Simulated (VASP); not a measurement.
# Mg16HO16 (a cell with a defect) in VASP: further runs, part 2 of 3

VASP 6.6.1. Earlier steps stand in the parts before.

### Step 3. Single point, PBEsol

The input, INCAR:

```
  ALGO = Normal
  EDIFF = 1E-6
  ENCUT = 520
  GGA = PS
  GGA_COMPAT = F
  ISIF = 2
  ISMEAR = -1
  LASPH = T
  LCHARG = F
  LREAL = Auto
  LWAVE = F
  NBANDS = 86
  NELECT = 128.0
  NELM = 120
  PREC = Accurate
  SIGMA = 0.01
```

The input, KPOINTS:

```
Automatic mesh
0
Gamma
  1 1 1
  0.25 0.25 0.25
```

The input, POSCAR:

```
Mg16HO16
1.0
   -4.2543812300      4.2543812300      4.2543812300
    4.2543812300     -4.2543812300      4.2543812300
    4.2543812300      4.2543812300     -4.2543812300
Mg O H
16 16 1
Direct
   -0.0044186300     -0.0010700300     -0.0030643800
   -0.0011810100      0.2489462700      0.7504711200
   -0.0012158000      0.5005330500      0.4985437000
   -0.0044412400      0.7473205700      0.2488454400
    0.2455993700      0.0021657700      0.7504706700
    0.2197541100      0.2231012400      0.4855457700
    0.2407798400      0.5005290300      0.2440301400
    0.2504048700      0.7521239000      0.0020632900
    0.4971849500      0.0021329500      0.4985427300
    0.4971810300      0.2441282600      0.2440301600
    0.4971833500      0.5005322700     -0.0031295800
    0.4971879500      0.7779722800      0.7629825100
    0.7439716000     -0.0010973400      0.2488415500
    0.7487758800      0.2537504800      0.0020636100
    0.7746285700      0.5005334600      0.7629886500
    0.7535826600      0.7569320400      0.5004309400
   -0.0074452400     -0.0040988400      0.4979367600
   -0.0035542400      0.2486381200      0.2484970800
    0.0018143600      0.5005343500      0.0025770100
   -0.0020724300      0.7493795300      0.7492392800
    0.2452898200     -0.0002083900      0.2484954000
    0.2486944200      0.2520416400      0.0016768200
    0.2518311300      0.5005262600      0.7439845200
    0.2483425600      0.7524257900      0.5003960100
    0.4971880000      0.0051601900      0.0025739400
    0.4971752100      0.2551826100      0.7439800100
    0.4971852900      0.5005376500      0.4978939700
    0.4971848100      0.7490258000      0.2501658300
    0.7460347200      0.0012796400      0.7492408800
    0.7490771400      0.2516910600      0.5003953400
    0.7456791000      0.5005324200      0.2501651000
    0.7425167700      0.7458682300     -0.0106848100
    0.4972108000      0.5005497100      0.6313172700
```

Potentials or basis: VASP PAW PBE potentials, release 64 (Mg, O, H).

The run is started by

```
$ cat potpaw_PBE.64/Mg/POTCAR potpaw_PBE.64/O/POTCAR potpaw_PBE.64/H/POTCAR > POTCAR
$ mpirun -np 1 vasp_std > vasp.out
```

OUTCAR:

```text
EDIFF = 1E-6
   ENCUT = 520
   GGA = PS
   ISIF = 2
   ISMEAR = -1
   LASPH = T
   LREAL = Auto
   NELECT = 128.0
   NELM = 120
   PREC = Accurate

 ion  position               nearest neighbor table
   1  0.996  0.999  0.997-  32 2.12  29 2.13  20 2.13  18 2.13  21 2.13  22 2.13   6 2.94   2 2.99
                             5 2.99  16 2.99  12 3.01  15 3.01   7 3.02  10 3.02  14 3.02   8 3.02
   2  0.999  0.249  0.750-  22 2.12  29 2.12  17 2.12  19 2.13  30 2.14  23 2.17  15 2.86   6 2.93
                            16 2.96   5 2.97   7 2.97   1 2.99  11 3.00  13 3.02  14 3.02   9 3.02
   3  0.999  0.501  0.499-  23 2.12  24 2.13  18 2.13  20 2.13  30 2.13  31 2.13  15 2.94  14 2.99
                             4 2.99   7 2.99   6 3.01  12 3.01  16 3.02  10 3.02  13 3.02   5 3.02
   4  0.996  0.747  0.249-  31 2.12  24 2.12  19 2.12  17 2.13  21 2.14  32 2.17   6 2.86  15 2.93
                             7 2.96  14 2.97  16 2.97   3 2.99  11 3.00   5 3.02   9 3.02   8 3.02
   5  0.246  0.002  0.750-  22 2.12  20 2.12  17 2.12  25 2.13  24 2.14  26 2.17  12 2.86   6 2.93
                            16 2.96   2 2.97  10 2.97   1 2.99  11 3.00   4 3.02   8 3.02   3 3.02
   6  0.220  0.223  0.486-  33 1.95  17 1.99  18 2.07  21 2.07  26 2.15  23 2.16  27 2.31   4 2.86
                            13 2.86   5 2.93   2 2.93   1 2.94   9 3.01   3 3.01  11 3.08  10 3.13
   7  0.241  0.501  0.244-  19 2.04  22 2.12  28 2.12  18 2.13  24 2.13  27 2.17  14 2.96   4 2.96
                             2 2.97   8 2.97   3 2.99   1 3.02   9 3.02  11 3.03  10 3.09  16 3.09
   8  0.250  0.752  0.002-  28 2.12  21 2.12  25 2.12  19 2.13  20 2.14  23 2.17  15 2.86  12 2.93
                            10 2.96  13 2.97   7 2.97   9 2.99  11 3.00   4 3.02   1 3.02   5 3.02
   9  0.497  0.002  0.499-  26 2.12  30 2.13  21 2.13  29 2.13  24 2.13  28 2.13  12 2.94   8 2.99
[... 10 lines left out ...]
                             7 2.96   4 2.97  10 2.97   3 2.99  11 3.00  13 3.02   1 3.02   2 3.02
  15  0.775  0.501  0.763-  33 1.95  19 1.99  30 2.07  20 2.07  32 2.15  26 2.16  27 2.31   8 2.86
                             2 2.86   4 2.93  14 2.93   3 2.94   1 3.01   9 3.01  11 3.08  16 3.13
  16  0.754  0.757  0.500-  17 2.04  28 2.12  31 2.12  29 2.13  20 2.13  27 2.17   2 2.96   5 2.96
                            13 2.97   4 2.97   1 2.99   9 3.02   3 3.02  11 3.03   7 3.09  10 3.09
  17  0.993  0.996  0.498-   6 1.99  16 2.04   5 2.12   2 2.12   4 2.13  13 2.13
  18  0.996  0.249  0.248-   6 2.07  14 2.12   3 2.13   1 2.13   7 2.13  13 2.14
[... 224 lines left out ...]
 NGX is ok and might be reduce to    54

 number of electron     128.0000005 magnetization

 Free energy of the ion-electron system (eV)
  ---------------------------------------------------
  ext. energy  EPLUGINS =         0.00000000
  ---------------------------------------------------
  free energy    TOTEN  =      -206.95117041 eV

  energy without entropy =     -206.95117041  energy(sigma->0) =     -206.95117041

 E-fermi :   2.9555     XC(G=0): -11.1523

 val. band max:        2.6360088121   @ k =   0.2500   0.2500   0.2500
 cond. band min:       8.8616397511   @ k =   0.2500   0.2500   0.2500
 fundamental gap:      6.2256309391
 Fermi energy:         2.9554806397

 k-point     1 :       0.2500    0.2500    0.2500
  band No.  band energies     occupation
      1     -16.6097      2.00000
      2     -13.5832      2.00000
      3     -13.5831      2.00000
      4     -13.5740      2.00000
      5     -13.2501      2.00000
      6     -12.9107      2.00000
[... 68 lines left out ...]
     75      12.2696      0.00000
     76      12.2696      0.00000
 [bands above 76 left out]

------------------------ aborting loop because EDIFF is reached ----------------------------------------

  FORCE on cell =-STRESS in cart. coord.  units (eV):
  Direction    XX          YY          ZZ          XY          YZ          ZX
  --------------------------------------------------------------------------------------
  -------------------------------------------------------------------------------------
  Total      -12.3387068    -12.3295493    -12.3478336     -1.6853682      1.6846202      1.6816513
  in kB      -64.1816717    -64.1340374    -64.2291460     -8.7667008      8.7628096      8.7473667
  external PRESSURE =     -64.1816184 kB  Pullay stress =       0.0000000 kB

 VOLUME and BASIS-vectors are now :
 -----------------------------------------------------------------------------
  energy-cutoff  :      520.00
  volume of cell :      308.01
      direct lattice vectors                 reciprocal lattice vectors
    -4.254381230  4.254381230  4.254381230     0.000000000  0.117525904  0.117525904
     4.254381230 -4.254381230  4.254381230     0.117525904  0.000000000  0.117525904
     4.254381230  4.254381230 -4.254381230     0.117525904  0.117525904  0.000000000

 POSITION                                       TOTAL-FORCE (eV/Angst)
 -----------------------------------------------------------------------------------
      4.25559      4.22710      4.24407        -0.000752      0.000153      0.010947
      0.00255      6.38303      2.11568        -0.001372      0.000759     -0.009728
      0.00124      4.24075      4.25767        -0.001146     -0.009292     -0.000036
      0.00258      2.11478      6.35619        -0.000796      0.011530     -0.001784
      2.15713      4.22845     -2.13870         0.000629      0.000138     -0.010169
      2.07994      2.05146     -0.18162        -0.014286     -0.014110     -0.028504
[... 25 lines left out ...]
      4.22318      4.19467      2.12323        -0.021320     -0.022344     -0.005821
      2.70007      2.67166      1.55899         0.227972      0.227476     -0.228381
 -----------------------------------------------------------------------------------
    total drift:                                0.002016      0.012793      0.003443

  FREE ENERGIE OF THE ION-ELECTRON SYSTEM (eV)
  ---------------------------------------------------
  free  energy   TOTEN  =      -206.9511704113 eV

  energy  without entropy=     -206.9511704113  energy(sigma->0) =     -206.95117041
```

stdout:

```text
POSCAR found type information on POSCAR MgO H
 POSCAR found :  3 types and      33 ions
 scaLAPACK will be used
 -----------------------------------------------------------------------------
|                                                                             |
|                                                                             |
|     You enforced a specific xc type in the INCAR file but a different       |
|     I HOPE YOU KNOW WHAT YOU ARE DOING!                                     |
|                                                                             |
 -----------------------------------------------------------------------------

 LDA part: xc-table for (Slater+PW92), standard interpolation
 POSCAR, INCAR and KPOINTS ok, starting setup
 FFT: planning ... GRIDC
 FFT: planning ... GRID_SOFT
 FFT: planning ... GRID
 WAVECAR not read
 entering main loop
 the old and the new charge density differ
 old charge density:   129.00000 new  128.00000
    0.263E+01
```

It took 2.3 min on 1 thread of Intel Xeon (Emerald Rapids), shared host; peak memory 0.41 GiB.

Results:

| Quantity | Value |
| --- | --- |
| Free energy | -206.9512 eV |
| Largest force | 0.395 eV/Å |

Forces on the atoms (eV/Å):
```
Mg  -0.001  0.000  0.011
Mg  -0.001  0.001 -0.010
Mg  -0.001 -0.009  0.000
Mg  -0.001  0.012 -0.002
Mg   0.001  0.000 -0.010
Mg  -0.014 -0.014 -0.029
Mg  -0.006  0.003  0.007
Mg   0.010  0.001  0.000
Mg  -0.011  0.000  0.001
Mg   0.006 -0.005  0.006
Mg   0.008  0.009 -0.009
Mg   0.029 -0.014  0.015
Mg   0.010  0.000 -0.001
Mg   0.001  0.011  0.000
Mg  -0.014  0.028  0.013
Mg  -0.006 -0.006 -0.005
O   -0.001  0.000  0.003
O    0.000  0.003 -0.005
O   -0.002 -0.003  0.001
O   -0.002  0.008 -0.002
O    0.005 -0.003 -0.005
O   -0.005 -0.006  0.000
O   -0.024  0.009  0.022
O    0.007  0.003  0.000
O   -0.002 -0.001  0.001
O    0.007 -0.023  0.023
O   -0.203 -0.204  0.203
O   -0.001 -0.005  0.004
O    0.007 -0.003 -0.003
O    0.002  0.007  0.001
O   -0.003 -0.002  0.004
O   -0.021 -0.022 -0.006
H    0.228  0.227 -0.228
```

Caveat: the k points lie up to 1.04 Å⁻¹ apart, too coarse for converged energies, forces and pressures; the cell carries a net charge on a neutralising background, which shifts energy and pressure; the cell is charged against a uniform background, so pressure and absolute levels hang on convention; the PAW data sets were made with another functional, which shifts forces and pressure a little.

### Step 4. Single point, r2SCAN

POSCAR is that of step 3.

The input, INCAR.step1:

```
SYSTEM = Mg16HO16
ALGO     = Normal         ! electronic algorithm
EDIFF    = 1E-5           ! SCF threshold, eV
ENCUT    = 580            ! plane-wave cutoff, eV
GGA      = PE             ! functional
GGA_COMPAT= .False.      
ISMEAR   = -1             ! smearing method
LASPH    = .True.         ! aspherical terms in the spheres
LCHARG   = .False.        ! write CHGCAR
LREAL    = Auto         
LWAVE    = .True.         ! write WAVECAR
NBANDS   = 86             ! bands
NELECT   = 128.0        
NELM     = 120            ! most SCF steps
PREC     = Accurate       ! precision mode
SIGMA    = 0.01           ! smearing width, eV
```

The input, INCAR.step2:

```
SYSTEM = Mg16HO16
ALGO     = Normal         ! electronic algorithm
EDIFF    = 1E-6           ! SCF threshold, eV
ENCUT    = 580            ! plane-wave cutoff, eV
GGA_COMPAT= .False.      
ISIF     = 2              ! what is computed and relaxed
ISMEAR   = -1             ! smearing method
ISTART   = 1            
LASPH    = .True.         ! aspherical terms in the spheres
LCHARG   = .False.        ! write CHGCAR
LMIXTAU  = .True.       
LREAL    = Auto         
LWAVE    = .False.        ! write WAVECAR
METAGGA  = R2SCAN         ! meta-GGA
NBANDS   = 86             ! bands
NELECT   = 128.0        
NELM     = 120            ! most SCF steps
PREC     = Accurate       ! precision mode
SIGMA    = 0.01           ! smearing width, eV
```

KPOINTS is that of step 3.

The run is started by

```
$ cat potpaw_PBE.64/Mg/POTCAR potpaw_PBE.64/O/POTCAR potpaw_PBE.64/H/POTCAR > POTCAR
$ cp INCAR.step1 INCAR
$ mpirun -np 1 vasp_std > vasp.out
$ cp INCAR.step2 INCAR
$ mpirun -np 1 vasp_std > vasp.out
```

Run time: 5.4 min. Hardware: 1 thread of Intel Xeon (Emerald Rapids), shared host; peak memory 0.56 GiB.

The run converged. Its results:

| Property | Result |
| --- | --- |
| Free energy | -265.2502 eV |
| Largest force | 0.322 eV/Å |

Forces in eV/Å, atoms in the order of the input:
```
Mg   0.000  0.002  0.006
Mg   0.002  0.002 -0.020
Mg   0.000 -0.009  0.002
Mg   0.001  0.015 -0.001
Mg   0.002  0.002 -0.013
Mg  -0.007 -0.004 -0.036
Mg  -0.011 -0.038  0.011
Mg   0.018  0.002  0.000
Mg  -0.011  0.002  0.001
Mg  -0.039 -0.010  0.015
Mg   0.009  0.010 -0.011
Mg   0.037 -0.003  0.007
Mg   0.017  0.000 -0.002
Mg   0.000  0.014  0.000
Mg  -0.005  0.038  0.002
Mg  -0.014 -0.009  0.037
O    0.000  0.000  0.030
O    0.001  0.018 -0.006
O    0.000 -0.030  0.000
O    0.002  0.006 -0.018
O    0.019  0.001 -0.006
O   -0.011 -0.012 -0.002
O    0.005 -0.001 -0.005
O    0.006  0.017 -0.001
O   -0.031  0.000  0.001
O    0.000  0.002 -0.003
O    0.175  0.173 -0.174
O    0.001 -0.012  0.010
O    0.006  0.000 -0.019
O    0.019  0.007 -0.001
O   -0.010  0.001  0.009
O    0.004  0.002  0.001
H   -0.186 -0.187  0.186
```

Levels at points of the mesh, in eV from the Fermi level:
```csv
k point,band 60,band 61,band 62,band 63,band 64,band 65,band 66,band 67,band 68,band 69
"(0.25, 0.25, 0.25)",-0.32,-0.32,-0.29,-0.27,-0.27,6.82,7.70,7.70,7.70,9.06
```

Caveat: the k points lie up to 1.04 Å⁻¹ apart, too coarse for converged energies, forces and pressures; the cell carries a net charge on a neutralising background, which shifts energy and pressure; the cell is charged against a uniform background, so pressure and absolute levels hang on convention; the PAW data sets were made with another functional, which shifts forces and pressure a little.

(Continued in part 3 of 3.)
